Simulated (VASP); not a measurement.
# AlBSb3P2 in VASP: further runs, part 3 of 3

VASP 6.6.1. The steps go on from the part before.

### Step 4. Single point, PBE

This run uses another cell than the first one, of 22.57 Å³/atom.

The input, INCAR:

```
SYSTEM = AlBSb3P2
PREC = Accurate
ENCUT = 500
EDIFF = 1E-6
ISMEAR = 0
SIGMA = 0.2
LREAL = .FALSE.
LASPH = .TRUE.
NELM = 120
ALGO = Normal
ISIF = 2
LWAVE = .FALSE.
LCHARG = .FALSE.
GGA = PE
NBANDS = 24
GGA_COMPAT = .FALSE.
```

The input, KPOINTS:

```
regular mesh
0
G
  6 6 2
  0 0 0
```

The input, POSCAR:

```
AlBSb3P2
1.0
    3.3952213472      0.0000000000      0.0000000000
    0.0000000000      3.4401843107      0.0000000000
    0.0000000000      0.0000000000     13.5280947305
Al B Sb P
1 1 3 2
Direct
    0.0000000000      0.0000000000      0.0152044454
    0.5000000000      0.5000000000      0.2128608445
    0.0000000000      0.0000000000      0.4362299011
    0.5000000000      0.5000000000      0.6131078521
    0.0000000000      0.5000000000      0.8587255070
    0.0000000000      0.5000000000      0.2937386553
    0.5000000000      0.0000000000      0.1321327946
```

Potentials or basis: VASP PAW PBE potentials, release 64 (Al, B, Sb, P).

Started as:

```bash
$ cat potpaw_PBE.64/Al/POTCAR potpaw_PBE.64/B/POTCAR potpaw_PBE.64/Sb/POTCAR potpaw_PBE.64/P/POTCAR > POTCAR
$ mpirun -np 1 vasp_std > vasp.out
```

OUTCAR:

```text
SYSTEM = AlBSb3P2
   PREC = Accurate
   ENCUT = 500
   EDIFF = 1E-6
   ISMEAR = 0
   LREAL = .FALSE.
   LASPH = .TRUE.
   NELM = 120
   ISIF = 2
   GGA = PE

 ion  position               nearest neighbor table
   1  0.000  0.000  0.015-   7 2.32   7 2.32   5 2.73   5 2.73
   2  0.500  0.500  0.213-   6 2.02   6 2.02   7 2.04   7 2.04
   3  0.000  0.000  0.436-   6 2.58   6 2.58   4 3.40   4 3.40   4 3.40   4 3.40
   4  0.500  0.500  0.613-   3 3.40   3 3.40   3 3.40   3 3.40   5 3.73   5 3.73
   5  0.000  0.500  0.859-   1 2.73   1 2.73   4 3.73   4 3.73
   6  0.000  0.500  0.294-   2 2.02   2 2.02   3 2.58   3 2.58
   7  0.500  0.000  0.132-   2 2.04   2 2.04   1 2.32   1 2.32

  LATTYP: Found a simple orthorhombic cell.
 ALAT       =     3.3952213472
 B/A-ratio  =     1.0132430139
 C/A-ratio  =     3.9844514826

  Lattice vectors:

 A1 = (   3.3952213472,   0.0000000000,   0.0000000000)
 A2 = (   0.0000000000,   3.4401843107,   0.0000000000)
 A3 = (   0.0000000000,   0.0000000000,  13.5280947305)

Analysis of symmetry for initial positions (statically):
=====================================================================
 Subroutine PRICEL returns:
 Original cell was already a primitive cell.

 Routine SETGRP: Setting up the symmetry group for a
 simple orthorhombic supercell.

 Subroutine GETGRP returns: Found  4 space group operations
 (whereof  4 operations were pure point group operations)
 out of a pool of  8 trial point group operations.

The static configuration has the point symmetry C_2v.

Analysis of symmetry for dynamics (positions and initial velocities):
=====================================================================
 Subroutine PRICEL returns:
 Original cell was already a primitive cell.

 Routine SETGRP: Setting up the symmetry group for a
 simple orthorhombic supercell.

 Subroutine GETGRP returns: Found  4 space group operations
 (whereof  4 operations were pure point group operations)
 out of a pool of  8 trial point group operations.

The dynamic configuration has the point symmetry C_2v.

 Subroutine INISYM returns: Found  4 space group operations
 (whereof  4 operations are pure point group operations),
 and found     1 'primitive' translations

----------------------------------------------------------------------------------------

                                     Primitive cell

  volume of cell :     158.0107

  direct lattice vectors                    reciprocal lattice vectors
     3.395221347  0.000000000  0.000000000     0.294531607  0.000000000  0.000000000
     0.000000000  3.440184311  0.000000000     0.000000000  0.290682100  0.000000000
     0.000000000  0.000000000 13.528094730     0.000000000  0.000000000  0.073920239

  length of vectors
     3.395221347  3.440184311 13.528094730     0.294531607  0.290682100  0.073920239

  position of ions in fractional coordinates (direct lattice)
     0.000000000  0.000000000  0.015204445
     0.500000000  0.500000000  0.212860844
     0.000000000  0.000000000  0.436229901
     0.500000000  0.500000000  0.613107852
     0.000000000  0.500000000  0.858725507
     0.000000000  0.500000000  0.293738655
     0.500000000  0.000000000  0.132132795

  ion indices of the primitive-cell ions
   primitive index   ion index
                 1           1
                 2           2
[... 31 lines left out ...]

 Following reciprocal coordinates:
            Coordinates               Weight
  0.000000  0.000000  0.000000      1.000000
  0.166667  0.000000  0.000000      2.000000
  0.333333  0.000000  0.000000      2.000000
  0.500000  0.000000  0.000000      1.000000
  0.000000  0.166667  0.000000      2.000000
  0.166667  0.166667  0.000000      4.000000
[... 16 lines left out ...]
  0.333333  0.166667  0.500000      4.000000
  0.500000  0.166667  0.500000      2.000000
 [... further k-points ...]
   k-points           NKPTS =     32   k-points in BZ     NKDIM =     32   number of bands    NBANDS=     24
   number of dos      NEDOS =    301   number of ions     NIONS =      7
   total plane-waves  NPLWV =  78400
   dimension x,y,z NGX =    28 NGY =   28 NGZ =  100
   dimension x,y,z NGXF=    56 NGYF=   56 NGZF=  200
   ions per type =               1   1   3   2
   NGX,Y,Z   is equivalent  to a cutoff of  13.71, 13.53, 12.29 a.u.
   NGXF,Y,Z  is equivalent  to a cutoff of  27.42, 27.06, 24.58 a.u.
 SYSTEM =  AlBSb3P2
   PREC   = accura    normal or accurate (medium, high low for compatibility)
   ISTART =      0    job   : 0-new  1-cont  2-samecut
   ICHARG =      2    charge: 1-file 2-atom 10-const
   ISPIN  =      1    spin polarized calculation?
   LNONCOLLINEAR =      F non collinear calculations
   LSORBIT =      F    spin-orbit coupling
   LASPH  =      T    aspherical Exc in radial PAW
   ENCUT  =  500.0 eV  36.75 Ry    6.06 a.u.   6.19  6.27 24.66*2*pi/ulx,y,z
   NELM   =    120;   NELMIN=  2; NELMDL= -5     # of ELM steps
   EDIFF  = 0.1E-05   stopping-criterion for ELM
   LREAL  =      F    real-space projection
   EDIFFG = 0.1E-04   stopping-criterion for IOM
   NSW    =      0    number of steps for IOM
   IBRION =     -1    ionic relax: 0-MD 1-quasi-New 2-CG
   NFREE  =      0    steps in history (QN), initial steepest desc. (CG)
   ISIF   =      2    stress and relaxation
   ISYM   =      2    0-nonsym 1-usesym 2-fastsym
   POTIM  = 0.5000    time-step for ionic-motion
   TEBEG  =    0.0;   TEEND  =   0.0 temperature during run
   PSTRESS=    0.0 pullay stress
   NELECT =      31.0000    total number of electrons
   NUPDOWN=      -1.0000    fix difference up-down
   EMIN   =  10.00;   EMAX   =-10.00  energy-range for DOS
   EFERMI =   0.00;   METHOD = LEGACY
   ISMEAR =     0;   SIGMA  =   0.20  broadening in eV -4-tet -1-fermi 0-gaus
   EFERMI_NEDOS =   21; number of points for ismear=-14 and -15
   IALGO  =     38    algorithm
   IMIX   =      4    mixing-type and parameters
     AMIX     =   0.40;   BMIX     =  1.00
     AMIX_MAG =   1.60;   BMIX_MAG =  1.00
  volume/ion in A,a.u.               =      22.57       152.33
  Fermi-wavevector in a.u.,A,eV,Ry     =   0.951261  1.797624 12.311890  0.904898
  Thomas-Fermi vector in A             =   2.079715
   LORBIT       =      0    0 simple, 1 ext, 2 COOP (PROOUT), +10 PAW based schemes
   GGA     = PE    functional components
   LHFCALC =     F    Hartree Fock is set to
   AEXX    =    0.0000 exact exchange contribution
   IVDW    =     0    specifies the selected vdW correction
   LEPSILON=     F    determine dielectric tensor
   LRPA    =     F    only Hartree local field effects (RPA)
 non-spin polarized calculation
 Gauss-broadening in eV      SIGMA  =   0.20
  energy-cutoff  :      500.00
  volume of cell :      158.01
 maximum number of plane-waves:      4042
 NGX is ok and might be reduce to    28

 number of electron      31.0000001 magnetization

 Free energy of the ion-electron system (eV)
  ---------------------------------------------------
  ext. energy  EPLUGINS =         0.00000000
  ---------------------------------------------------
  free energy    TOTEN  =       -32.93018584 eV

  energy without entropy =      -32.87188133  energy(sigma->0) =      -32.90103358

 E-fermi :   6.5794     XC(G=0):  -9.6399

 val. band max:        6.5563658614   @ k =   0.1667   0.0000   0.5000
 cond. band min:       6.5851859680   @ k =   0.5000   0.0000   0.0000
 fundamental gap:      0.0288201065
 Fermi energy:         6.5794063880

 k-point     1 :       0.0000    0.0000    0.0000
  band No.  band energies     occupation
      1      -7.6533      2.00000
      2      -5.9182      2.00000
      3      -4.7005      2.00000
      4      -3.8785      2.00000
      5      -2.4828      2.00000
      6       0.7815      2.00000
[... 637 lines left out ...]
     23      10.3748      0.00000
     24      11.0810      0.00000

 [... further k-points ...]
[... 5 lines left out ...]
  --------------------------------------------------------------------------------------
  -------------------------------------------------------------------------------------
  Total       -0.7232215      1.0908393      0.0840369      0.0000000      0.0000000      0.0000000
  in kB       -7.3332325     11.0607583      0.8521071      0.0000000      0.0000000      0.0000000
  external PRESSURE =       1.5265443 kB  Pullay stress =       0.0000000 kB

 VOLUME and BASIS-vectors are now :
 -----------------------------------------------------------------------------
  energy-cutoff  :      500.00
  volume of cell :      158.01
      direct lattice vectors                 reciprocal lattice vectors
     3.395221347  0.000000000  0.000000000     0.294531607  0.000000000  0.000000000
     0.000000000  3.440184311  0.000000000     0.000000000  0.290682100  0.000000000
     0.000000000  0.000000000 13.528094730     0.000000000  0.000000000  0.073920239

 POSITION                                       TOTAL-FORCE (eV/Angst)
 -----------------------------------------------------------------------------------
      0.00000      0.00000      0.20569         0.000000      0.000000      0.009047
      1.69761      1.72009      2.87960         0.000000      0.000000      0.037964
      0.00000      0.00000      5.90136         0.000000      0.000000      0.030749
      1.69761      1.72009      8.29418         0.000000      0.000000     -0.024893
      0.00000      1.72009     11.61692         0.000000      0.000000      0.047261
      0.00000      1.72009      3.97372         0.000000      0.000000     -0.124435
      1.69761      0.00000      1.78750         0.000000      0.000000      0.024307
 -----------------------------------------------------------------------------------
    total drift:                               -0.000000      0.000000     -0.000236

  FREE ENERGIE OF THE ION-ELECTRON SYSTEM (eV)
  ---------------------------------------------------
  free  energy   TOTEN  =       -32.9301858435 eV

  energy  without entropy=      -32.8718813263  energy(sigma->0) =      -32.90103358
```

Run time: 2.2 min. Hardware: 1 thread of Intel Xeon 8481C, shared host; peak memory 0.34 GiB.

What came out:

| Quantity | Value |
| --- | --- |
| Free energy | -32.9302 eV |
| Pressure | 0.2 GPa |
| Largest force | 0.124 eV/Å |
| Band gap on the k mesh | zero (an odd number of electrons rules out a gap without spin polarisation) |

Forces on the atoms (eV/Å):
```
Al   0.000  0.000  0.009
B    0.000  0.000  0.038
Sb   0.000  0.000  0.031
Sb   0.000  0.000 -0.025
Sb   0.000  0.000  0.047
P    0.000  0.000 -0.124
P    0.000  0.000  0.024
```

Caveat: spin-orbit coupling is left out, which moves the levels of the heavy elements; this functional lacks dispersion, which binds layers or chains, so the pressure and a relaxed spacing across them are unreliable; an odd number of electrons without spin polarisation forces a metal; a magnetic or distorted state may lie lower.

### Step 5. The runs side by side

| cell | k mesh | smearing | gap on the mesh (eV) | pressure (GPa) | largest force (eV/Å) |
| --- | --- | --- | --- | --- | --- |
| a = 4.710, b = 7.220, c = 4.789 Å, 7 atoms, atomic positions A | 3 × 3 × 3 | gaussian 0.2 eV | none | 0.3 | 0.03 |
| a = 3.397, b = 3.510, c = 13.451 Å, 7 atoms, atomic positions B | 6 × 6 × 2 | gaussian 0.1 eV | none | 0.0 | 0.05 |
| a = 3.395, b = 3.440, c = 13.528 Å, 7 atoms, atomic positions C | 6 × 6 × 2 | gaussian 0.2 eV | none | 0.2 | 0.12 |

Alike in all rows: task single point; level PBE; potentials or basis VASP PAW PBE potentials, release 64 (Al, B, Sb, P); no spin polarisation; cutoff (eV) 500.

Caveats: some runs use coarse meshes; spin-orbit coupling is left out, which moves the levels of the heavy elements; an odd number of electrons without spin polarisation forces a metal; a magnetic or distorted state may lie lower; this functional lacks dispersion, which binds layers or chains, so the pressure and a relaxed spacing across them are unreliable (at least some runs).

Absolute energies hang on the potentials; compare differences alone.

The gap in the log of VASP goes by the Fermi energy; the results here count the filled bands.